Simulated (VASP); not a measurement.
# CaB6 (P4/mmm) in VASP: single point with PBE

Aim: the single point of CaB6 with PBE.

Program: VASP 6.6.1. These are calculated values, not measurements. Logs are shortened: lines on timing, memory, paths and dates and some standing lists are left out, and cuts for length are marked.

## (1) The cell of the first run

The structure is tetragonal, space group P4/mmm (No. 123). Conventional cell: a = 4.488 Å, b = 4.488 Å, c = 4.854 Å, α = 90.00°, β = 90.00°, γ = 90.00°. Within 3.6 Å of Ca (site symmetry 4/mmm) lie 16 B at 2.72 to 3.31 Å. Within 2.2 Å of B (site symmetry m2m) lie 4 B at 1.63 to 1.72 Å. B (site symmetry mmm) has 4 B at 1.63 Å within 2.2 Å.

The cell was generated, and may not be a known phase.

## (2) Single point, PBE

The input, INCAR:

```
  PREC = Accurate
  ENCUT = 500
  EDIFF = 1E-6
  ISMEAR = 0
  SIGMA = 0.1
  LREAL = F
  LASPH = T
  NELM = 120
  ALGO = Normal
  ISIF = 2
  LWAVE = F
  LCHARG = F
  GGA = PE
  NBANDS = 23
  GGA_COMPAT = F
```

The input, KPOINTS:

```
regular mesh
0
Gamma
  4 4 4
```

The input, POSCAR:

```
CaB6
1.0
    4.4879810962      0.0000000000      0.0000000000
    0.0000000000      4.4879810962      0.0000000000
    0.0000000000      0.0000000000      4.8541515471
Ca B
1 6
Direct
    0.0000000000      0.0000000000      0.0000000000
    0.8078951848      0.8078951848      0.5000000000
    0.1921048152      0.1921048152      0.5000000000
    0.1921048152      0.8078951848      0.5000000000
    0.8078951848      0.1921048152      0.5000000000
    0.0000000000      0.5000000000      0.5000000000
    0.5000000000      0.0000000000      0.5000000000
```

Potentials or basis: VASP PAW PBE potentials, release 64 (Ca_sv, B).

Run with:

```bash
cat potpaw_PBE.64/Ca_sv/POTCAR potpaw_PBE.64/B/POTCAR > POTCAR
mpirun -np 1 vasp_std > vasp.out
```

OUTCAR:

```text
PREC = Accurate
   ENCUT = 500
   EDIFF = 1E-6
   ISMEAR = 0
   LREAL = F
   LASPH = T
   NELM = 120
   ISIF = 2
   GGA = PE

 ion  position               nearest neighbor table
   1  0.000  0.000  0.000-
   2  0.808  0.808  0.500-   6 1.63   7 1.63   4 1.72   5 1.72
   3  0.192  0.192  0.500-   6 1.63   7 1.63   4 1.72   5 1.72
   4  0.192  0.808  0.500-   6 1.63   7 1.63   2 1.72   3 1.72
   5  0.808  0.192  0.500-   6 1.63   7 1.63   2 1.72   3 1.72
   6  0.000  0.500  0.500-   2 1.63   3 1.63   4 1.63   5 1.63
   7  0.500  0.000  0.500-   2 1.63   3 1.63   4 1.63   5 1.63

  LATTYP: Found a simple tetragonal cell.
 ALAT       =     4.4879810962
 C/A-ratio  =     1.0815891251

  Lattice vectors:

 A1 = (   4.4879810962,   0.0000000000,   0.0000000000)
 A2 = (   0.0000000000,   4.4879810962,   0.0000000000)
 A3 = (   0.0000000000,   0.0000000000,   4.8541515471)

Analysis of symmetry for initial positions (statically):
=====================================================================
 Subroutine PRICEL returns:
 Original cell was already a primitive cell.

 Routine SETGRP: Setting up the symmetry group for a
 simple tetragonal supercell.

 Subroutine GETGRP returns: Found 16 space group operations
 (whereof 16 operations were pure point group operations)
 out of a pool of 16 trial point group operations.

The static configuration has the point symmetry D_4h.

Analysis of symmetry for dynamics (positions and initial velocities):
=====================================================================
 Subroutine PRICEL returns:
 Original cell was already a primitive cell.

 Routine SETGRP: Setting up the symmetry group for a
 simple tetragonal supercell.

 Subroutine GETGRP returns: Found 16 space group operations
 (whereof 16 operations were pure point group operations)
 out of a pool of 16 trial point group operations.

The dynamic configuration has the point symmetry D_4h.

 Subroutine INISYM returns: Found 16 space group operations
 (whereof 16 operations are pure point group operations),
 and found     1 'primitive' translations

----------------------------------------------------------------------------------------
[... 95 lines left out ...]
   NELM   =    120;   NELMIN=  2; NELMDL= -5     # of ELM steps
   EDIFF  = 0.1E-05   stopping-criterion for ELM
   LREAL  =      F    real-space projection
   EDIFFG = 0.1E-04   stopping-criterion for IOM
   NSW    =      0    number of steps for IOM
   IBRION =     -1    ionic relax: 0-MD 1-quasi-New 2-CG
   NFREE  =      0    steps in history (QN), initial steepest desc. (CG)
   ISIF   =      2    stress and relaxation
   ISYM   =      2    0-nonsym 1-usesym 2-fastsym
   POTIM  = 0.5000    time-step for ionic-motion
   TEBEG  =    0.0;   TEEND  =   0.0 temperature during run
   PSTRESS=    0.0 pullay stress
   NELECT =      28.0000    total number of electrons
   NUPDOWN=      -1.0000    fix difference up-down
   EMIN   =  10.00;   EMAX   =-10.00  energy-range for DOS
   EFERMI =   0.00;   METHOD = LEGACY
   ISMEAR =     0;   SIGMA  =   0.10  broadening in eV -4-tet -1-fermi 0-gaus
   EFERMI_NEDOS =   21; number of points for ismear=-14 and -15
   IALGO  =     38    algorithm
   IMIX   =      4    mixing-type and parameters
     AMIX     =   0.40;   BMIX     =  1.00
     AMIX_MAG =   1.60;   BMIX_MAG =  1.00
  volume/ion in A,a.u.               =      13.97        94.26
  Fermi-wavevector in a.u.,A,eV,Ry     =   1.079085  2.039175 15.842961  1.164425
  Thomas-Fermi vector in A             =   2.215041
   LORBIT       =      0    0 simple, 1 ext, 2 COOP (PROOUT), +10 PAW based schemes
   GGA     = PE    functional components
   LHFCALC =     F    Hartree Fock is set to
   AEXX    =    0.0000 exact exchange contribution
   IVDW    =     0    specifies the selected vdW correction
   LEPSILON=     F    determine dielectric tensor
   LRPA    =     F    only Hartree local field effects (RPA)
 non-spin polarized calculation
 Gauss-broadening in eV      SIGMA  =   0.10
  energy-cutoff  :      500.00
  volume of cell :       97.77
 maximum number of plane-waves:      2522
 NGX is ok and might be reduce to    36

 number of electron      28.0000000 magnetization

 Free energy of the ion-electron system (eV)
  ---------------------------------------------------
  ext. energy  EPLUGINS =         0.00000000
  ---------------------------------------------------
  free energy    TOTEN  =       -40.08744774 eV

  energy without entropy =      -40.08144243  energy(sigma->0) =      -40.08444508

 E-fermi :   3.6859     XC(G=0):  -8.7640

 val. band max:        3.5104159072   @ k =   0.0000   0.0000   0.5000
 cond. band min:       3.7124614135   @ k =   0.0000   0.0000   0.0000
 fundamental gap:      0.2020455064
 Fermi energy:         3.6859401355

 k-point     1 :       0.0000    0.0000    0.0000
  band No.  band energies     occupation
      1     -38.0510      2.00000
      2     -19.1641      2.00000
      3     -19.1641      2.00000
      4     -19.0505      2.00000
      5     -10.9607      2.00000
      6      -6.6932      2.00000
[... 457 lines left out ...]
     22       8.7170      0.00000
     23       8.9864      0.00000

------------------------ aborting loop because EDIFF is reached ----------------------------------------

  FORCE on cell =-STRESS in cart. coord.  units (eV):
  Direction    XX          YY          ZZ          XY          YZ          ZX
  --------------------------------------------------------------------------------------
  -------------------------------------------------------------------------------------
  Total       -0.2365600     -0.2365600      0.1411109      0.0000000      0.0000000      0.0000000
  in kB       -3.8764715     -3.8764715      2.3123622      0.0000000      0.0000000      0.0000000
  external PRESSURE =      -1.8135270 kB  Pullay stress =       0.0000000 kB

 VOLUME and BASIS-vectors are now :
 -----------------------------------------------------------------------------
  energy-cutoff  :      500.00
  volume of cell :       97.77
      direct lattice vectors                 reciprocal lattice vectors
     4.487981096  0.000000000  0.000000000     0.222817338  0.000000000  0.000000000
     0.000000000  4.487981096  0.000000000     0.000000000  0.222817338  0.000000000
     0.000000000  0.000000000  4.854151547     0.000000000  0.000000000  0.206009225

 POSITION                                       TOTAL-FORCE (eV/Angst)
 -----------------------------------------------------------------------------------
      0.00000      0.00000      0.00000         0.000000     -0.000000      0.000000
      3.62582      3.62582      2.42708        -0.007389     -0.007389     -0.000000
      0.86216      0.86216      2.42708         0.007389      0.007389      0.000000
      0.86216      3.62582      2.42708         0.007389     -0.007389     -0.000000
      3.62582      0.86216      2.42708        -0.007389      0.007389      0.000000
      0.00000      2.24399      2.42708         0.000000     -0.000000      0.000000
      2.24399      0.00000      2.42708         0.000000     -0.000000      0.000000
 -----------------------------------------------------------------------------------
    total drift:                               -0.000000     -0.000000      0.000000

  FREE ENERGIE OF THE ION-ELECTRON SYSTEM (eV)
  ---------------------------------------------------
  free  energy   TOTEN  =       -40.0874477388 eV

  energy  without entropy=      -40.0814424257  energy(sigma->0) =      -40.08444508
```

Wall time 54 s (1 thread of Intel Xeon 8481C, shared host); peak memory 0.21 GiB.

Results:

- Free energy: -40.0874 eV
- Pressure: -0.2 GPa
- Largest force: 0.010 eV/Å
- Band gap on the k mesh: zero (bands 14 and 15 overlap by 0.95 eV)

Forces in eV/Å, atoms in the order of the input:
```
Ca   0.000  0.000  0.000
B   -0.007 -0.007  0.000
B    0.007  0.007  0.000
B    0.007 -0.007  0.000
B   -0.007  0.007  0.000
B    0.000  0.000  0.000
B    0.000  0.000  0.000
```

Stress tensor (GPa, compression positive):
```
-0.39  0.00  0.00
 0.00 -0.39  0.00
 0.00  0.00  0.23
```

The gap in the log of VASP goes by the Fermi energy; the results here count the filled bands.